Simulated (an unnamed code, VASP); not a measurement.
## Zr3S2 in VASP and in the unnamed code

The input INCAR:

```
SYSTEM = Zr3S2
PREC = Accurate
ENCUT = 520
EDIFF = 1E-6
ISMEAR = 0
SIGMA = 0.2
LREAL = .FALSE.
LASPH = .TRUE.
NELM = 60
ALGO = Fast
ISIF = 2
LWAVE = .FALSE.
LCHARG = .FALSE.
GGA = PE
NBANDS = 59
```

Contents of KPOINTS:

```
Automatic mesh
0
G
  6 4 6
  0 0 0
```

POSCAR

```
Zr3S2
1.0
    0.0000000000     -3.5681582943      0.0000000000
    7.1363165887      0.0000000000      0.0000000000
   -1.7840791472      1.7840791472      7.6429139123
Zr S
6 4
Direct
    0.6273637366      0.3136818683      0.2547274733
    0.6273637366      0.8136818683      0.2547274733
    0.3726362634      0.1863181317      0.7452725267
    0.3726362634      0.6863181317      0.7452725267
    0.0000000000      0.0000000000      0.0000000000
    0.0000000000      0.5000000000      0.0000000000
    0.1761871333      0.0880935667      0.3523742666
    0.1761871333      0.5880935667      0.3523742666
    0.8238128667      0.4119064333      0.6476257334
    0.8238128667      0.9119064333      0.6476257334
```

Input for the unnamed code:

```yaml
crystal:
  lattice:
    - [0.0, -3.5681582943, 0.0]
    - [7.1363165887, 0.0, 0.0]
    - [-1.7840791472, 1.7840791472, 7.6429139123]
  atoms:
    - { symbol: Zr, position: [0.6273637366, 0.3136818683, 0.2547274733] }
    - { symbol: Zr, position: [0.6273637366, 0.8136818683, 0.2547274733] }
    - { symbol: Zr, position: [0.3726362634, 0.1863181317, 0.7452725267] }
    - { symbol: Zr, position: [0.3726362634, 0.6863181317, 0.7452725267] }
    - { symbol: Zr, position: [0.0, 0.0, 0.0] }
    - { symbol: Zr, position: [0.0, 0.5, 0.0] }
    - { symbol: S, position: [0.1761871333, 0.0880935667, 0.3523742666] }
    - { symbol: S, position: [0.1761871333, 0.5880935667, 0.3523742666] }
    - { symbol: S, position: [0.8238128667, 0.4119064333, 0.6476257334] }
    - { symbol: S, position: [0.8238128667, 0.9119064333, 0.6476257334] }
basis:
  ecutwfc: 420
kpoints:
  mp_grid: { grid: [6, 4, 6] }
hamiltonian:
  xc: pbe
scf:
  occupations: { method: gaussian, width: 0.2 }
  lower_state_search: "off"
output:
  forces: true
  stress: true
  eigenvalues: true
```

Alike in both runs: task single point; functional PBE; k mesh 6 × 4 × 6; occupations gaussian, width 0.2 eV; no spin polarisation.

|  | VASP | unnamed code |
| --- | --- | --- |
| version | VASP 6.6.1 | unnamed code |
| potentials or method | VASP PAW PBE potentials, release 64 (Zr_sv, S) | scalar-relativistic, plane waves, PAW |
| plane-wave cutoff (eV) | 520 | 420 |
| valence electrons in the cell | 96 | 96 |

```csv
,VASP,unnamed code,unnamed code less VASP
gap on the k mesh at the Fermi level (eV),none,none,-
pressure (GPa),0.0,0.0,-0.01
"traceless stress, the component that is largest in VASP (GPa)",0.17,0.18,+0.006
rms of the force components (eV/Å),0.011,0.016,+0.0045
```

Atom by atom the forces differ by 0.005 eV/Å (rms over components). A gap of «none» marks a metal or a gap that the smearing closes.

How long it took:

|  | VASP | unnamed code |
| --- | --- | --- |
| wall time | not given | 16 s |
| run on | 1 core | 1 thread |
| processor | virtual AMD Turin | Intel Xeon 6975P-C (Granite Rapids) |
| launch command | `mpirun -np 1 vasp_std > vasp.out` | `dft run input.yaml --threads 1 --pin off --max-ram 2560MiB --backend cpu --events-out ev --progress --plain --runs-dir out` |

Each time is that of a single run on a shared host, so it is rough. A time includes anything else that the run computed. The unnamed code was a development build. These times show the scale of the cost.
